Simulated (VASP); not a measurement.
**Be2ZnSO3: single point with PBE**

The system is Be2ZnSO3.

```
CELL_PARAMETERS angstrom
4.57428 0.00000 0.00000
-2.28714 3.96144 0.00000
0.00000 0.00000 4.33751
ATOMIC_POSITIONS crystal
Be 0.33333 0.66667 0.00000
Be 0.00000 0.00000 0.50000
Zn 0.33333 0.66667 0.50000
S 0.66667 0.33333 0.00000
O 0.00000 0.00000 0.15592
O 0.00000 0.00000 0.84408
O 0.66667 0.33333 0.50000
```

The cell was generated, and may not be a known phase.

| Property | Result |
| --- | --- |
| Program | VASP 6.6.1 |
| Task | single point |
| Functional | PBE |
| Potentials or basis | VASP PAW PBE potentials, release 64 (Be, Zn, S, O) |
| Cutoff | 600 eV |
| k mesh | 4 × 4 × 4 |
| Occupations | gaussian, width 0.2 eV |
| Spin | no spin polarisation |
| Dipole correction | no |
| Further INCAR settings | ALGO = Normal; EDIFF = 1e-06; NBANDS = 29 |

```yaml
Pressure: -0.3 GPa
Largest_force: 0.290 eV/Å
Band_gap_on_the_k_mesh: zero (bands 20 and 21 overlap by 0.69 eV)
```

Forces on the atoms (eV/Å):
```
Be   0.000  0.000  0.000
Be   0.000  0.000  0.000
Zn   0.000  0.000  0.000
S    0.000  0.000  0.000
O    0.000  0.000  0.290
O    0.000  0.000 -0.290
O    0.000  0.000  0.000
```

Stress tensor (GPa, compression positive):
```
-0.63  0.00  0.00
 0.00 -0.63  0.00
 0.00  0.00  0.22
```

Levels at points of the mesh, in eV from the Fermi level:
```csv
k point,band 16,band 17,band 18,band 19,band 20,band 21,band 22,band 23,band 24,band 25
"(0.00, 0.00, 0.00)",-3.21,-1.51,-1.51,-0.56,-0.56,0.94,3.49,3.49,3.57,4.55
"(0.50, 0.00, 0.00)",-1.77,-1.55,-0.92,-0.82,-0.53,1.18,3.21,3.61,3.89,4.62
"(0.00, 0.00, 0.50)",-2.01,-2.01,-1.81,-1.81,-1.59,-0.74,0.21,3.09,4.66,4.66
"(0.50, 0.00, 0.50)",-2.29,-1.32,-1.28,-1.04,-0.10,0.29,1.17,2.12,5.44,5.47
```

Wall time 72 s on 1 thread of Intel(R) Xeon(R) Processor (Emerald Rapids) (shared host), peak memory 0.24 GiB.

Caveat: the k points lie up to 0.40 Å⁻¹ apart, too coarse for converged energies and pressures of a metal; semilocal functionals underestimate gaps, and a narrow one can read as zero.
